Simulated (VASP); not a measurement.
# Ru2C (P4/mmm) in VASP: a series of runs

Runs on Ru2C. Level: PBE. Tasks: single point.

Program: VASP 6.6.1. These are calculated values, not measurements. Logs are shortened: lines on timing, memory, paths and dates and some standing lists are left out, and cuts for length are marked.

## 1. The cell of the first run

Symmetry: P4/mmm, No. 123, tetragonal system. Conventional cell: a = 3.660 Å, b = 3.660 Å, c = 2.625 Å, α = 90.00°, β = 90.00°, γ = 90.00°. Within 3.0 Å of Ru (site symmetry mmm) lie 4 C at 2.25 Å and 6 Ru at 2.59 to 2.62 Å. C (site symmetry 4/mmm) has 8 Ru at 2.25 Å and 2 C at 2.62 Å within 3.0 Å.

The cell was generated, and may not be a known phase.

## 2. Single point, PBE

Contents of INCAR:

```
PREC = Accurate
ENCUT = 600
EDIFF = 1E-6
ISMEAR = 0
SIGMA = 0.2
LREAL = False
LASPH = True
NELM = 120
ALGO = Normal
ISIF = 2
LWAVE = False
LCHARG = False
GGA = PE
NBANDS = 23
GGA_COMPAT = False
```

Contents of KPOINTS:

```
Automatic mesh
0
Gamma
  5 5 8
```

Contents of POSCAR:

```
Ru2C
1.0
    3.6603261820      0.0000000000      0.0000000000
    0.0000000000      3.6603261820      0.0000000000
    0.0000000000      0.0000000000      2.6249821152
Ru C
2 1
Direct
    0.0000000000      0.5000000000      0.5000000000
    0.5000000000      0.0000000000      0.5000000000
    0.0000000000      0.0000000000      0.0000000000
```

Potentials or basis: VASP PAW PBE potentials, release 64 (Ru_pv, C).

The run is started by

```sh
$ cat potpaw_PBE.64/Ru_pv/POTCAR potpaw_PBE.64/C/POTCAR > POTCAR
$ mpirun -np 1 vasp_std > vasp.out
```

OUTCAR:

```text
PREC = Accurate
   ENCUT = 600
   EDIFF = 1E-6
   ISMEAR = 0
   LREAL = False
   LASPH = True
   NELM = 120
   ISIF = 2
   GGA = PE

 ion  position               nearest neighbor table
   1  0.000  0.500  0.500-   3 2.25   3 2.25   3 2.25   3 2.25   2 2.59   2 2.59   2 2.59   2 2.59

   2  0.500  0.000  0.500-   3 2.25   3 2.25   3 2.25   3 2.25   1 2.59   1 2.59   1 2.59   1 2.59

   3  0.000  0.000  0.000-   1 2.25   2 2.25   1 2.25   2 2.25   1 2.25   1 2.25   2 2.25   2 2.25

  LATTYP: Found a simple tetragonal cell.
 ALAT       =     3.6603261820
 C/A-ratio  =     0.7171443157

  Lattice vectors:

 A1 = (   3.6603261820,   0.0000000000,   0.0000000000)
 A2 = (   0.0000000000,   3.6603261820,   0.0000000000)
 A3 = (   0.0000000000,   0.0000000000,   2.6249821152)

Analysis of symmetry for initial positions (statically):
=====================================================================
 Subroutine PRICEL returns:
 Original cell was already a primitive cell.

 Routine SETGRP: Setting up the symmetry group for a
 simple tetragonal supercell.

 Subroutine GETGRP returns: Found 16 space group operations
 (whereof 16 operations were pure point group operations)
 out of a pool of 16 trial point group operations.

The static configuration has the point symmetry D_4h.

Analysis of symmetry for dynamics (positions and initial velocities):
=====================================================================
 Subroutine PRICEL returns:
 Original cell was already a primitive cell.

 Routine SETGRP: Setting up the symmetry group for a
 simple tetragonal supercell.

 Subroutine GETGRP returns: Found 16 space group operations
 (whereof 16 operations were pure point group operations)
 out of a pool of 16 trial point group operations.

The dynamic configuration has the point symmetry D_4h.

 Subroutine INISYM returns: Found 16 space group operations
 (whereof 16 operations are pure point group operations),
 and found     1 'primitive' translations

----------------------------------------------------------------------------------------

                                     Primitive cell

  volume of cell :      35.1695

  direct lattice vectors                    reciprocal lattice vectors
     3.660326182  0.000000000  0.000000000     0.273199696  0.000000000  0.000000000
     0.000000000  3.660326182  0.000000000     0.000000000  0.273199696  0.000000000
     0.000000000  0.000000000  2.624982115     0.000000000  0.000000000  0.380954976

  length of vectors
     3.660326182  3.660326182  2.624982115     0.273199696  0.273199696  0.380954976

  position of ions in fractional coordinates (direct lattice)
     0.000000000  0.500000000  0.500000000
     0.500000000  0.000000000  0.500000000
     0.000000000  0.000000000  0.000000000

  ion indices of the primitive-cell ions
   primitive index   ion index
                 1           1
                 2           2
                 3           3

----------------------------------------------------------------------------------------

 KPOINTS: Automatic mesh

Automatic generation of k-mesh.
 Grid dimensions read from file:
 generate k-points for:    5    5    8

 Generating k-lattice:

  Cartesian coordinates                     Fractional coordinates (reciprocal lattice)
     0.054639939  0.000000000  0.000000000     0.200000000  0.000000000  0.000000000
     0.000000000  0.054639939  0.000000000     0.000000000  0.200000000  0.000000000
     0.000000000  0.000000000  0.047619372     0.000000000  0.000000000  0.125000000

  Length of vectors
     0.054639939  0.054639939  0.047619372

  Shift w.r.t. Gamma in fractional coordinates (k-lattice)
     0.000000000  0.000000000  0.000000000

 Subroutine IBZKPT returns following result:
 ===========================================

 Found     30 irreducible k-points:

 Following reciprocal coordinates:
            Coordinates               Weight
  0.000000  0.000000  0.000000      1.000000
  0.200000  0.000000  0.000000      4.000000
  0.400000  0.000000  0.000000      4.000000
  0.200000  0.200000  0.000000      4.000000
  0.400000  0.200000  0.000000      8.000000
  0.400000  0.400000  0.000000      4.000000
[... 16 lines left out ...]
  0.400000  0.200000  0.375000     16.000000
  0.400000  0.400000  0.375000      8.000000
 [... further k-points ...]
   k-points           NKPTS =     30   k-points in BZ     NKDIM =     30   number of bands    NBANDS=     23
   number of dos      NEDOS =    301   number of ions     NIONS =      3
   total plane-waves  NPLWV =  21600
   dimension x,y,z NGX =    30 NGY =   30 NGZ =   24
   dimension x,y,z NGXF=    60 NGYF=   60 NGZF=   48
   ions per type =               2   1
   NGX,Y,Z   is equivalent  to a cutoff of  13.63, 13.63, 15.20 a.u.
   NGXF,Y,Z  is equivalent  to a cutoff of  27.25, 27.25, 30.40 a.u.
 SYSTEM =  unknown system
   PREC   = accura    normal or accurate (medium, high low for compatibility)
   ISTART =      0    job   : 0-new  1-cont  2-samecut
   ICHARG =      2    charge: 1-file 2-atom 10-const
   ISPIN  =      1    spin polarized calculation?
   LNONCOLLINEAR =      F non collinear calculations
   LSORBIT =      F    spin-orbit coupling
   LASPH  =      T    aspherical Exc in radial PAW
   ENCUT  =  600.0 eV  44.10 Ry    6.64 a.u.   7.31  7.31  5.24*2*pi/ulx,y,z
   NELM   =    120;   NELMIN=  2; NELMDL= -5     # of ELM steps
   EDIFF  = 0.1E-05   stopping-criterion for ELM
   LREAL  =      F    real-space projection
   EDIFFG = 0.1E-04   stopping-criterion for IOM
   NSW    =      0    number of steps for IOM
   IBRION =     -1    ionic relax: 0-MD 1-quasi-New 2-CG
   NFREE  =      0    steps in history (QN), initial steepest desc. (CG)
   ISIF   =      2    stress and relaxation
   ISYM   =      2    0-nonsym 1-usesym 2-fastsym
   POTIM  = 0.5000    time-step for ionic-motion
   TEBEG  =    0.0;   TEEND  =   0.0 temperature during run
   PSTRESS=    0.0 pullay stress
   NELECT =      32.0000    total number of electrons
   NUPDOWN=      -1.0000    fix difference up-down
   EMIN   =  10.00;   EMAX   =-10.00  energy-range for DOS
   EFERMI =   0.00;   METHOD = LEGACY
   ISMEAR =     0;   SIGMA  =   0.20  broadening in eV -4-tet -1-fermi 0-gaus
   EFERMI_NEDOS =   21; number of points for ismear=-14 and -15
   IALGO  =     38    algorithm
   IMIX   =      4    mixing-type and parameters
     AMIX     =   0.40;   BMIX     =  1.00
     AMIX_MAG =   1.60;   BMIX_MAG =  1.00
  volume/ion in A,a.u.               =      11.72        79.11
  Fermi-wavevector in a.u.,A,eV,Ry     =   1.586364  2.997793 34.239752  2.516551
  Thomas-Fermi vector in A             =   2.685687
   LORBIT       =      0    0 simple, 1 ext, 2 COOP (PROOUT), +10 PAW based schemes
   GGA     = PE    functional components
   LHFCALC =     F    Hartree Fock is set to
   AEXX    =    0.0000 exact exchange contribution
   IVDW    =     0    specifies the selected vdW correction
   LEPSILON=     F    determine dielectric tensor
   LRPA    =     F    only Hartree local field effects (RPA)
 non-spin polarized calculation
 Gauss-broadening in eV      SIGMA  =   0.20
  energy-cutoff  :      600.00
  volume of cell :       35.17
 maximum number of plane-waves:      1194
 NGX is ok and might be reduce to    30
   NGX = 15   NGY = 15   NGZ = 11

 number of electron      32.0000006 magnetization

 Free energy of the ion-electron system (eV)
  ---------------------------------------------------
  ext. energy  EPLUGINS =         0.00000000
  ---------------------------------------------------
  free energy    TOTEN  =       -24.95415259 eV

  energy without entropy =      -24.90656243  energy(sigma->0) =      -24.93035751

 E-fermi :  11.2587     XC(G=0): -13.4992

 val. band max:       11.2408026786   @ k =   0.4000   0.0000   0.0000
 cond. band min:      11.2809586392   @ k =   0.4000   0.4000   0.3750
 fundamental gap:      0.0401559606
 Fermi energy:        11.2586883151

 k-point     1 :       0.0000    0.0000    0.0000
  band No.  band energies     occupation
      1     -32.0079      2.00000
      2     -32.0079      2.00000
      3     -31.3483      2.00000
      4     -31.2166      2.00000
      5     -31.2166      2.00000
      6     -31.2002      2.00000
[... 15 lines left out ...]
     22      21.3467      0.00000
     23      21.3467      0.00000

 k-point     2 :       0.2000    0.0000    0.0000
  band No.  band energies     occupation
      1     -31.9601      2.00000
      2     -31.9513      2.00000
      3     -31.3338      2.00000
      4     -31.2854      2.00000
      5     -31.2780      2.00000
      6     -31.2140      2.00000
[... 15 lines left out ...]
     22      19.6523      0.00000
     23      21.5802      0.00000

 k-point     3 :       0.4000    0.0000    0.0000
  band No.  band energies     occupation
      1     -31.8521      2.00000
      2     -31.8270      2.00000
      3     -31.4272      2.00000
      4     -31.4102      2.00000
      5     -31.2961      2.00000
      6     -31.2503      2.00000
[... 15 lines left out ...]
     22      18.7770      0.00000
     23      21.7535      0.00000

 k-point     4 :       0.2000    0.2000    0.0000
  band No.  band energies     occupation
      1     -32.0715      2.00000
      2     -31.7599      2.00000
      3     -31.4853      2.00000
      4     -31.3219      2.00000
      5     -31.2249      2.00000
      6     -31.1755      2.00000
[... 15 lines left out ...]
     22      19.3348      0.00000
     23      21.0380      0.00000

 k-point     5 :       0.4000    0.2000    0.0000
  band No.  band energies     occupation
      1     -32.0895      2.00000
      2     -31.6729      2.00000
      3     -31.5729      2.00000
      4     -31.2911      2.00000
      5     -31.2541      2.00000
      6     -31.1848      2.00000
[... 434 lines left out ...]
 k-point    22 :       0.2000    0.2000    0.3750
  band No.  band energies     occupation
      1     -31.9870      2.00000
      2     -31.9359      2.00000
      3     -31.7995      2.00000
      4     -31.6880      2.00000
      5     -31.4211      2.00000
      6     -31.1223      2.00000
[... 15 lines left out ...]
     22      19.9687      0.00000
     23      21.6910      0.00000

 k-point    23 :       0.4000    0.2000    0.3750
  band No.  band energies     occupation
      1     -32.0025      2.00000
      2     -31.8925      2.00000
      3     -31.8403      2.00000
      4     -31.6027      2.00000
      5     -31.5086      2.00000
      6     -31.1307      2.00000
[... 15 lines left out ...]
     22      20.5371      0.00000
     23      22.0765      0.00000

 k-point    24 :       0.4000    0.4000    0.3750
  band No.  band energies     occupation
      1     -32.1424      2.00000
      2     -31.8750      2.00000
      3     -31.8550      2.00000
      4     -31.7633      2.00000
      5     -31.3402      2.00000
      6     -31.0042      2.00000
[... 15 lines left out ...]
     22      21.7321      0.00000
     23      21.7573      0.00000

 [... further k-points ...]

------------------------ aborting loop because EDIFF is reached ----------------------------------------

  FORCE on cell =-STRESS in cart. coord.  units (eV):
  Direction    XX          YY          ZZ          XY          YZ          ZX
  --------------------------------------------------------------------------------------
  -------------------------------------------------------------------------------------
  Total       -0.0296787     -0.0296787     -0.0040564      0.0000000      0.0000000      0.0000000
  in kB       -1.3520412     -1.3520412     -0.1847944      0.0000000      0.0000000      0.0000000
  external PRESSURE =      -0.9629589 kB  Pullay stress =       0.0000000 kB

 VOLUME and BASIS-vectors are now :
 -----------------------------------------------------------------------------
  energy-cutoff  :      600.00
  volume of cell :       35.17
      direct lattice vectors                 reciprocal lattice vectors
     3.660326182  0.000000000  0.000000000     0.273199696  0.000000000  0.000000000
     0.000000000  3.660326182  0.000000000     0.000000000  0.273199696  0.000000000
     0.000000000  0.000000000  2.624982115     0.000000000  0.000000000  0.380954976

 POSITION                                       TOTAL-FORCE (eV/Angst)
 -----------------------------------------------------------------------------------
      0.00000      1.83016      1.31249         0.000000      0.000000      0.000000
      1.83016      0.00000      1.31249         0.000000      0.000000      0.000000
      0.00000      0.00000      0.00000         0.000000      0.000000      0.000000
 -----------------------------------------------------------------------------------
    total drift:                                0.000000      0.000000      0.000000

  FREE ENERGIE OF THE ION-ELECTRON SYSTEM (eV)
  ---------------------------------------------------
  free  energy   TOTEN  =       -24.9541525866 eV

  energy  without entropy=      -24.9065624293  energy(sigma->0) =      -24.93035751
```

It took 42 s on 1 thread of Intel Xeon 8259CL, shared host; peak memory 0.17 GiB.

Results:

```yaml
Free_energy: -24.9542 eV
Pressure: -0.1 GPa
Band_gap_on_the_k_mesh: zero (bands 16 and 17 overlap by 3.52 eV)
```

## 3. Single point, PBE

Contents of INCAR:

```
  PREC = Accurate
  ENCUT = 600
  EDIFF = 1E-6
  ISMEAR = 0
  SIGMA = 0.2
  LREAL = False
  LASPH = True
  NELM = 120
  ALGO = Normal
  ISIF = 2
  LWAVE = False
  LCHARG = False
  GGA = PE
  NBANDS = 23
  GGA_COMPAT = False
```

Contents of KPOINTS:

```
Automatic mesh
0
Gamma
  6 6 4
```

Contents of POSCAR:

```
Ru2C
1.0
    3.6512026883      0.0000000000      0.0000000000
    0.0000000000      3.6512026883      0.0000000000
    0.0000000000      0.0000000000      2.6344253673
Ru C
2 1
Direct
    0.5000000000      0.0000000000      0.0000000000
    0.0000000000      0.5000000000      0.0000000000
    0.0000000000      0.0000000000      0.5000000000
```

Potentials or basis: VASP PAW PBE potentials, release 64 (Ru_pv, C).

The run is started by

```sh
$ cat potpaw_PBE.64/Ru_pv/POTCAR potpaw_PBE.64/C/POTCAR > POTCAR
$ mpirun -np 1 vasp_std > vasp.out
```

Run time: 46 s. Hardware: 1 thread of Intel Xeon 8259CL, shared host; peak memory 0.17 GiB.

It converged, with:

```yaml
Free_energy: -25.0040 eV
Pressure: 0.2 GPa
Band_gap_on_the_k_mesh: zero (bands 16 and 17 overlap by 3.35 eV)
```

Stress tensor (GPa, compression positive):
```
 0.49  0.00  0.00
 0.00  0.49  0.00
 0.00  0.00 -0.32
```

Levels at points of the mesh, in eV from the Fermi level:
```csv
k point,band 12,band 13,band 14,band 15,band 16,band 17,band 18,band 19,band 20,band 21
"(0.00, 0.00, 0.00)",-2.51,-2.51,-1.15,-1.15,0.88,1.01,1.01,1.08,2.93,5.38
"(0.50, 0.00, 0.00)",-2.93,-2.67,-2.57,-0.71,-0.50,-0.02,0.22,1.22,4.62,6.38
"(0.50, 0.50, 0.00)",-4.11,-1.70,-1.70,-1.15,-0.28,1.00,1.49,3.63,3.63,6.10
"(0.00, 0.00, 0.50)",-4.17,-1.51,-1.51,1.32,2.86,3.06,3.34,3.93,6.48,6.48
"(0.50, 0.00, 0.50)",-2.00,-1.84,-1.74,-0.75,-0.05,0.13,0.81,3.15,6.28,6.32
"(0.50, 0.50, 0.50)",-2.37,-2.37,-1.17,-0.91,-0.91,-0.34,2.73,2.74,2.74,5.17
```

Caveat: the k points lie up to 0.60 Å⁻¹ apart, too coarse for converged energies and pressures of a metal.

The gap in the log of VASP goes by the Fermi energy; the results here count the filled bands.